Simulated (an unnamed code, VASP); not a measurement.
## Two plane-wave programs on HgS3

File INCAR:

```
SYSTEM = HgS3
PREC = Accurate
ENCUT = 600
EDIFF = 1E-6
ISMEAR = 0
SIGMA = 0.1
LREAL = .FALSE.
LASPH = .TRUE.
NELM = 80
ALGO = Normal
ISIF = 3
LWAVE = .FALSE.
LCHARG = .FALSE.
GGA = PE
IBRION = 2
NSW = 90
EDIFFG = -0.04
```

Contents of KPOINTS:

```
Automatic mesh
0
G
  6 6 6
  0 0 0
```

Contents of POSCAR:

```
HgS3
1.0
    3.2735964768      1.8900118071      3.0217224465
   -3.2735964768      1.8900118071      3.0217224465
    0.0000000000     -3.7800236142      3.0217224465
Hg S
1 3
Direct
    0.5833333333      0.5833333333      0.5833333333
    0.6785178625      0.0000000000      0.0000000000
    0.0000000000      0.6785178625      0.0000000000
    0.0000000000      0.0000000000      0.6785178625
```

Input for the unnamed code:

```yaml
crystal:
  lattice:
    - [3.2735964768, 1.8900118071, 3.0217224465]
    - [-3.2735964768, 1.8900118071, 3.0217224465]
    - [0.0, -3.7800236142, 3.0217224465]
  atoms:
    - { symbol: Hg, position: [0.5833333333, 0.5833333333, 0.5833333333] }
    - { symbol: S, position: [0.6785178625, 0.0, 0.0] }
    - { symbol: S, position: [0.0, 0.6785178625, 0.0] }
    - { symbol: S, position: [0.0, 0.0, 0.6785178625] }
basis:
  ecutwfc: 420
kpoints:
  mp_grid: { grid: [6, 6, 6] }
hamiltonian:
  xc: pbe
scf:
  occupations: { method: gaussian, width: 0.1 }
  lower_state_search: "off"
output:
  forces: true
  stress: true
  eigenvalues: true
relax:
  adjacent_minimum: "off"
  f_tol: 0.04
  max_steps: 70
  cell: { stress_tol: 0.4 }
```

Alike in both runs: task relaxation of cell and atoms; functional PBE; k mesh 6 × 6 × 6; occupations gaussian, width 0.1 eV; no spin polarisation.

|  | VASP | unnamed code |
| --- | --- | --- |
| version | VASP 6.6.1 | unnamed code |
| potentials or method | VASP PAW PBE potentials, release 64 (Hg, S), cutoff 600 eV | scalar-relativistic, plane waves, PAW |
| valence electrons in the cell | 30 | 38 |

```tsv
	VASP	unnamed code	unnamed code less VASP
gap on the k mesh at the Fermi level, each at its own relaxed structure (eV)	1.51	1.36	-0.146
relaxed volume (Å³/atom)	36.09	33.79	-2.297
relaxed length of the cell vector where the two differ most in proportion (Å)	5.247	5.140	-0.1069
```

One of these differences is far larger than is usual between the two programs; its cause wasn't traced. VASP's potentials hold 30 valence electrons a cell and the unnamed code's 38, so a difference there can come from the potentials and not from the codes.

Spin-orbit coupling is off throughout. Noted on VASP's run: the volume moved by over 15 %.

How long it took:

|  | unnamed code | VASP |
| --- | --- | --- |
| wall time | 71 s | not given |
| run on | 1 thread | 1 core |
| processor | Intel Xeon Platinum 8488C (Sapphire Rapids) | AMD EPYC 7R13 |
| launch command | `dft run input.yaml --threads 1 --pin off --max-ram 2560MiB --backend cpu --events-out ev --progress --plain --runs-dir out` | `mpirun -np 1 vasp_std > vasp.out` |

Each run was timed once on a shared host, so it is rough. The unnamed code's time covers its whole relaxation, of 10 steps. The unnamed code was a development build. These times show the scale of the cost.
